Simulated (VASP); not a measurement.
# EuO (rock salt type) (Fm-3m) in VASP: single point with PBE

Aim: the single point of EuO (rock salt type) with PBE.

All numbers are computed with VASP 6.6.1; they aren't measurements. Logs are shortened: lines on timing, memory, paths and dates and some standing lists are left out, and cuts for length are marked.

## (1) The cell of the first run

It takes space group Fm-3m (No. 225, cubic). Conventional cell: a = 4.750 Å, b = 4.750 Å, c = 4.750 Å, α = 90.00°, β = 90.00°, γ = 90.00°. Within 3.1 Å of Eu (site symmetry m-3m) lie 6 O at 2.37 Å. O (site symmetry m-3m) has 6 Eu at 2.37 Å within 3.1 Å.

## (2) Single point, PBE

The input, INCAR:

```
PREC = Accurate
ENCUT = 600
EDIFF = 1E-6
ISMEAR = -1
SIGMA = 0.06122561905347299
LREAL = False
LASPH = True
NELM = 200
ALGO = Normal
ISIF = 2
LWAVE = False
LCHARG = True
GGA = PE
LELF = True
LVHAR = True
NBANDS = 18
GGA_COMPAT = False
LMAXMIX = 6
```

The input, KPOINTS:

```
regular mesh
0
Gamma
  39 39 39
```

The input, POSCAR:

```
EuO
1.0
    0.0000000000      2.3749844948      2.3749844948
    2.3749844948      0.0000000000      2.3749844948
    2.3749844948      2.3749844948      0.0000000000
Eu O
1 1
Direct
    0.0000000000      0.0000000000      0.0000000000
    0.5000000000      0.5000000000      0.5000000000
```

Potentials or basis: VASP PAW PBE potentials, release 64 (Eu, O).

On the command line:

```sh
$ cat potpaw_PBE.64/Eu/POTCAR potpaw_PBE.64/O/POTCAR > POTCAR
$ mpirun -np 1 vasp_std > vasp.out
```

OUTCAR:

```text
PREC = Accurate
   ENCUT = 600
   EDIFF = 1E-6
   ISMEAR = -1
   LREAL = False
   LASPH = True
   NELM = 200
   ISIF = 2
   GGA = PE

 ion  position               nearest neighbor table
   1  0.000  0.000  0.000-   2 2.37   2 2.37   2 2.37   2 2.37   2 2.37   2 2.37
   2  0.500  0.500  0.500-   1 2.37   1 2.37   1 2.37   1 2.37   1 2.37   1 2.37

  LATTYP: Found a face centered cubic cell.
 ALAT       =     4.7499689896

  Lattice vectors:

 A1 = (   0.0000000000,   2.3749844948,   2.3749844948)
 A2 = (   2.3749844948,   0.0000000000,   2.3749844948)
 A3 = (   2.3749844948,   2.3749844948,   0.0000000000)

Analysis of symmetry for initial positions (statically):
=====================================================================
 Subroutine PRICEL returns:
 Original cell was already a primitive cell.

 Routine SETGRP: Setting up the symmetry group for a
 face centered cubic supercell.

 Subroutine GETGRP returns: Found 48 space group operations
 (whereof 48 operations were pure point group operations)
 out of a pool of 48 trial point group operations.

The static configuration has the point symmetry O_h .

Analysis of symmetry for dynamics (positions and initial velocities):
=====================================================================
 Subroutine PRICEL returns:
 Original cell was already a primitive cell.

 Routine SETGRP: Setting up the symmetry group for a
 face centered cubic supercell.

 Subroutine GETGRP returns: Found 48 space group operations
 (whereof 48 operations were pure point group operations)
 out of a pool of 48 trial point group operations.

The dynamic configuration has the point symmetry O_h .

 Subroutine INISYM returns: Found 48 space group operations
 (whereof 48 operations are pure point group operations),
 and found     1 'primitive' translations

----------------------------------------------------------------------------------------

                                     Primitive cell

  volume of cell :      26.7924

  direct lattice vectors                    reciprocal lattice vectors
     0.000000000  2.374984495  2.374984495    -0.210527690  0.210527690  0.210527690
     2.374984495  0.000000000  2.374984495     0.210527690 -0.210527690  0.210527690
     2.374984495  2.374984495  0.000000000     0.210527690  0.210527690 -0.210527690

  length of vectors
     3.358735283  3.358735283  3.358735283     0.364644656  0.364644656  0.364644656

  position of ions in fractional coordinates (direct lattice)
     0.000000000  0.000000000  0.000000000
     0.500000000  0.500000000  0.500000000

  ion indices of the primitive-cell ions
   primitive index   ion index
                 1           1
                 2           2

----------------------------------------------------------------------------------------

 KPOINTS: regular mesh

Automatic generation of k-mesh.
 Grid dimensions read from file:
 generate k-points for:   39   39   39

 Generating k-lattice:

  Cartesian coordinates                     Fractional coordinates (reciprocal lattice)
    -0.005398146  0.005398146  0.005398146     0.025641026  0.000000000  0.000000000
     0.005398146 -0.005398146  0.005398146     0.000000000  0.025641026  0.000000000
     0.005398146  0.005398146 -0.005398146     0.000000000  0.000000000  0.025641026

  Length of vectors
     0.009349863  0.009349863  0.009349863

  Shift w.r.t. Gamma in fractional coordinates (k-lattice)
     0.000000000  0.000000000  0.000000000

 Subroutine IBZKPT returns following result:
 ===========================================

 Found   1540 irreducible k-points:

 Following reciprocal coordinates:
            Coordinates               Weight
  0.000000  0.000000  0.000000      1.000000
  0.025641  0.000000  0.000000      8.000000
  0.051282  0.000000  0.000000      8.000000
  0.076923  0.000000  0.000000      8.000000
  0.102564  0.000000  0.000000      8.000000
  0.128205  0.000000  0.000000      8.000000
[... 16 lines left out ...]
  0.076923  0.025641  0.000000     24.000000
  0.102564  0.025641  0.000000     24.000000
 [... further k-points ...]
   k-points           NKPTS =   1540   k-points in BZ     NKDIM =   1540   number of bands    NBANDS=     18
   number of dos      NEDOS =    301   number of ions     NIONS =      2
   total plane-waves  NPLWV =  21952
   dimension x,y,z NGX =    28 NGY =   28 NGZ =   28
   dimension x,y,z NGXF=    56 NGYF=   56 NGZF=   56
   ions per type =               1   1
   NGX,Y,Z   is equivalent  to a cutoff of  13.86, 13.86, 13.86 a.u.
   NGXF,Y,Z  is equivalent  to a cutoff of  27.72, 27.72, 27.72 a.u.
 SYSTEM =  unknown system
   PREC   = accura    normal or accurate (medium, high low for compatibility)
   ISTART =      0    job   : 0-new  1-cont  2-samecut
   ICHARG =      2    charge: 1-file 2-atom 10-const
   ISPIN  =      1    spin polarized calculation?
   LNONCOLLINEAR =      F non collinear calculations
   LSORBIT =      F    spin-orbit coupling
   LASPH  =      T    aspherical Exc in radial PAW
   ENCUT  =  600.0 eV  44.10 Ry    6.64 a.u.   6.71  6.71  6.71*2*pi/ulx,y,z
   NELM   =    200;   NELMIN=  2; NELMDL= -5     # of ELM steps
   EDIFF  = 0.1E-05   stopping-criterion for ELM
   LREAL  =      F    real-space projection
   EDIFFG = 0.1E-04   stopping-criterion for IOM
   NSW    =      0    number of steps for IOM
   IBRION =     -1    ionic relax: 0-MD 1-quasi-New 2-CG
   NFREE  =      0    steps in history (QN), initial steepest desc. (CG)
   ISIF   =      2    stress and relaxation
   ISYM   =      2    0-nonsym 1-usesym 2-fastsym
   POTIM  = 0.5000    time-step for ionic-motion
   TEBEG  =    0.0;   TEEND  =   0.0 temperature during run
   PSTRESS=    0.0 pullay stress
   NELECT =      23.0000    total number of electrons
   NUPDOWN=      -1.0000    fix difference up-down
   EMIN   =  10.00;   EMAX   =-10.00  energy-range for DOS
   EFERMI =   0.00;   METHOD = LEGACY
   ISMEAR =    -1;   SIGMA  =   0.06  broadening in eV -4-tet -1-fermi 0-gaus
   EFERMI_NEDOS =   21; number of points for ismear=-14 and -15
   IALGO  =     38    algorithm
   IMIX   =      4    mixing-type and parameters
     AMIX     =   0.40;   BMIX     =  1.00
     AMIX_MAG =   1.60;   BMIX_MAG =  1.00
  volume/ion in A,a.u.               =      13.40        90.40
  Fermi-wavevector in a.u.,A,eV,Ry     =   1.555894  2.940213 32.937066  2.420806
  Thomas-Fermi vector in A             =   2.659769
   LORBIT       =      0    0 simple, 1 ext, 2 COOP (PROOUT), +10 PAW based schemes
   GGA     = PE    functional components
   LHFCALC =     F    Hartree Fock is set to
   AEXX    =    0.0000 exact exchange contribution
   IVDW    =     0    specifies the selected vdW correction
   LEPSILON=     F    determine dielectric tensor
   LRPA    =     F    only Hartree local field effects (RPA)
 non-spin polarized calculation
  energy-cutoff  :      600.00
  volume of cell :       26.79
 maximum number of plane-waves:       918
   NGX = 13   NGY = 13   NGZ = 13

 number of electron      22.9999998 magnetization

 Free energy of the ion-electron system (eV)
  ---------------------------------------------------
  ext. energy  EPLUGINS =         0.00000000
  ---------------------------------------------------
  free energy    TOTEN  =       -15.45663994 eV

  energy without entropy =      -15.20413732  energy(sigma->0) =      -15.33038863

 E-fermi :   6.1144     XC(G=0): -12.4058

 val. band max:        6.1143145109   @ k =  -0.4359   0.3590   0.0513
 cond. band min:       6.1143980147   @ k =   0.1795   0.0769   0.0000
 fundamental gap:      0.0000835038
 Fermi energy:         6.1143952749

 k-point     1 :       0.0000    0.0000    0.0000
  band No.  band energies     occupation
      1     -34.7248      2.00000
      2     -13.5034      2.00000
      3     -12.8185      2.00000
      4     -12.8185      2.00000
      5     -12.8185      2.00000
      6       1.5799      2.00000
[... 10 lines left out ...]
     17       8.2140      0.00000
     18       8.2140      0.00000

 k-point     2 :       0.0256    0.0000    0.0000
  band No.  band energies     occupation
      1     -34.7231      2.00000
      2     -13.5827      2.00000
      3     -12.8194      2.00000
      4     -12.8194      2.00000
      5     -12.7433      2.00000
      6       1.5585      2.00000
[... 10 lines left out ...]
     17       8.2260      0.00000
     18       8.2367      0.00000

 k-point     3 :       0.0513    0.0000    0.0000
  band No.  band energies     occupation
      1     -34.7182      2.00000
      2     -13.7619      2.00000
      3     -12.8222      2.00000
      4     -12.8222      2.00000
      5     -12.5765      2.00000
      6       1.4958      2.00000
[... 10 lines left out ...]
     17       8.2456      0.00000
     18       8.3033      0.00000

 k-point     4 :       0.0769    0.0000    0.0000
  band No.  band energies     occupation
      1     -34.7101      2.00000
      2     -13.9779      2.00000
      3     -12.8269      2.00000
      4     -12.8269      2.00000
      5     -12.3807      2.00000
      6       1.3963      2.00000
[... 10 lines left out ...]
     17       8.2821      0.00000
     18       8.4107      0.00000

 k-point     5 :       0.1026    0.0000    0.0000
  band No.  band energies     occupation
      1     -34.6990      2.00000
      2     -14.2070      2.00000
      3     -12.8331      2.00000
      4     -12.8331      2.00000
      5     -12.1794      2.00000
      6       1.2656      2.00000
[... 10 lines left out ...]
     17       8.3286      0.00000
     18       8.5548      0.00000

 k-point     6 :       0.1282    0.0000    0.0000
  band No.  band energies     occupation
      1     -34.6852      2.00000
      2     -14.4394      2.00000
      3     -12.8409      2.00000
      4     -12.8409      2.00000
      5     -11.9815      2.00000
      6       1.1106      2.00000
[... 10 lines left out ...]
     17       8.5750      0.00000
     18       8.7312      0.00000

 k-point     7 :       0.1538    0.0000    0.0000
  band No.  band energies     occupation
      1     -34.6690      2.00000
      2     -14.6704      2.00000
      3     -12.8499      2.00000
      4     -12.8499      2.00000
      5     -11.7910      2.00000
      6       0.9379      2.00000
[... 10 lines left out ...]
     17       8.9097      0.00000
     18       8.9359      0.00000

 k-point     8 :       0.1795    0.0000    0.0000
  band No.  band energies     occupation
      1     -34.6508      2.00000
      2     -14.8964      2.00000
      3     -12.8599      2.00000
      4     -12.8599      2.00000
      5     -11.6103      2.00000
      6       0.7541      2.00000
[... 10 lines left out ...]
     17       9.1651      0.00000
     18       9.2337      0.00000
[... 229 lines left out ...]
     17      11.8030      0.00000
     18      11.8030      0.00000

 k-point    20 :       0.4872    0.0000    0.0000
  band No.  band energies     occupation
      1     -34.4597      2.00000
      2     -16.4923      2.00000
      3     -12.9597      2.00000
      4     -12.9597      2.00000
      5     -10.4858      2.00000
      6      -0.8008      2.00000
[... 10 lines left out ...]
     17      11.8622      0.00000
     18      11.8622      0.00000

 k-point    21 :       0.0256    0.0256    0.0000
  band No.  band energies     occupation
      1     -34.7226      2.00000
      2     -13.6049      2.00000
      3     -12.8234      2.00000
      4     -12.8234      2.00000
      5     -12.7153      2.00000
      6       1.5254      2.00000
[... 10 lines left out ...]
     17       8.1861      0.00000
     18       8.2645      0.00000

 k-point    22 :       0.0513    0.0256    0.0000
  band No.  band energies     occupation
      1     -34.7187      2.00000
      2     -13.7413      2.00000
      3     -12.8291      2.00000
      4     -12.8255      2.00000
      5     -12.5854      2.00000
      6       1.4572      2.00000
[... 10 lines left out ...]
     17       8.1703      0.00000
     18       8.3305      0.00000

 k-point    23 :       0.0769    0.0256    0.0000
  band No.  band energies     occupation
      1     -34.7117      2.00000
      2     -13.9346      2.00000
      3     -12.8365      2.00000
      4     -12.8265      2.00000
      5     -12.4097      2.00000
      6       1.3614      2.00000
[... 10 lines left out ...]
     17       8.1849      0.00000
     18       8.4316      0.00000

 k-point    24 :       0.1026    0.0256    0.0000
  band No.  band energies     occupation
      1     -34.7016      2.00000
      2     -14.1513      2.00000
      3     -12.8454      2.00000
      4     -12.8290      2.00000
      5     -12.2189      2.00000
      6       1.2403      2.00000
[... 10 lines left out ...]
     17       8.2227      0.00000
     18       8.5452      0.00000

 [... further k-points ...]

------------------------ aborting loop because EDIFF is reached ----------------------------------------

  FORCE on cell =-STRESS in cart. coord.  units (eV):
  Direction    XX          YY          ZZ          XY          YZ          ZX
  --------------------------------------------------------------------------------------
  -------------------------------------------------------------------------------------
  Total        1.6285077      1.6285077      1.6285077      0.0000000      0.0000000     -0.0000000
  in kB       97.3841056     97.3841056     97.3841056      0.0000000      0.0000000     -0.0000000
  external PRESSURE =      97.3841056 kB  Pullay stress =       0.0000000 kB

 VOLUME and BASIS-vectors are now :
 -----------------------------------------------------------------------------
  energy-cutoff  :      600.00
  volume of cell :       26.79
      direct lattice vectors                 reciprocal lattice vectors
     0.000000000  2.374984495  2.374984495    -0.210527690  0.210527690  0.210527690
     2.374984495  0.000000000  2.374984495     0.210527690 -0.210527690  0.210527690
     2.374984495  2.374984495  0.000000000     0.210527690  0.210527690 -0.210527690

 POSITION                                       TOTAL-FORCE (eV/Angst)
 -----------------------------------------------------------------------------------
      0.00000      0.00000      0.00000         0.000000     -0.000000      0.000000
      2.37498      2.37498      2.37498        -0.000000      0.000000     -0.000000
 -----------------------------------------------------------------------------------
    total drift:                                0.000000      0.000000      0.000000

  FREE ENERGIE OF THE ION-ELECTRON SYSTEM (eV)
  ---------------------------------------------------
  free  energy   TOTEN  =       -15.4566399400 eV

  energy  without entropy=      -15.2041373171  energy(sigma->0) =      -15.33038863
```

Wall time 26 min (1 thread of Intel Xeon 6975P-C (Granite Rapids), shared host); peak memory 1.1 GiB.

Results:

| Item | Value |
| --- | --- |
| Free energy | -15.4566 eV |
| Pressure | 9.7 GPa |
| Band gap on the k mesh | zero (an odd number of electrons rules out a gap without spin polarisation) |

Caveat: the cell stands under pressure; spin-orbit coupling is left out, which moves the levels of the heavy elements; an odd number of electrons without spin polarisation forces a metal; a magnetic or distorted state may lie lower; the run has no spin polarisation; semilocal functionals describe open f shells poorly, which spoils levels, moments and volumes. Spin polarisation is off, so any magnetic state and its effect on volume and gap are missing.
